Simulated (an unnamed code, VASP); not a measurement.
## TiAl: VASP beside the unnamed code

```
Ti Al
1.0
     3.15647    0.00000    0.00000
     0.00000    3.15647    0.02367
     0.00000    0.02367    3.15647
Ti Al
1 1
Direct
  0.00000 0.00000 0.00000
  0.50000 0.50000 0.50000
```

Change from the starting cell: strain +0.0150 x Voigt [0, 0, 0, 1, 0, 0], atoms carried along.

Alike in both runs: task single point; functional PBEsol; k mesh 20 × 20 × 20; occupations gaussian, width 0.15 eV; no spin polarisation.

```csv
,VASP,unnamed code
version,VASP 6.6.1,unnamed code
potentials or method,"VASP PAW PBE potentials, release 64 (Ti_sv, Al)","scalar-relativistic, plane waves, PAW"
plane-wave cutoff (eV),520,420
valence electrons in the cell,15,15
```

VASP gave:

| Property | Result |
| --- | --- |
| gap on the k mesh at the Fermi level (eV) | none |
| pressure (GPa) | 0.1 |
| traceless stress, the component that is largest in VASP (GPa) | -1.11 |

**Question.** What did the unnamed code give for the same quantities?

**Answer.** gap on the k mesh at the Fermi level (eV): none; pressure (GPa): 0.0; traceless stress, the component that is largest in VASP (GPa): -1.11.

VASP's potentials were made for PBE, not for PBEsol. A gap of «none» marks a metal or a gap that the smearing closes.

Cost of the runs:

|  | VASP | unnamed code |
| --- | --- | --- |
| wall time | not given | 13 s |
| run on | 1 core | 1 thread |
| processor | Intel Xeon Platinum 8488C (Sapphire Rapids) | AMD EPYC 9R45 (Zen 5) |
| launch command | `mpirun -np 1 vasp_std > vasp.out` | `dft run input.yaml --threads 1 --pin off --max-ram 2560MiB --backend cpu --events-out ev --progress --plain --runs-dir out` |

Each time is that of a single run on a shared host, so it is rough. A run may also have computed things that aren't shown. The unnamed code was a development build.
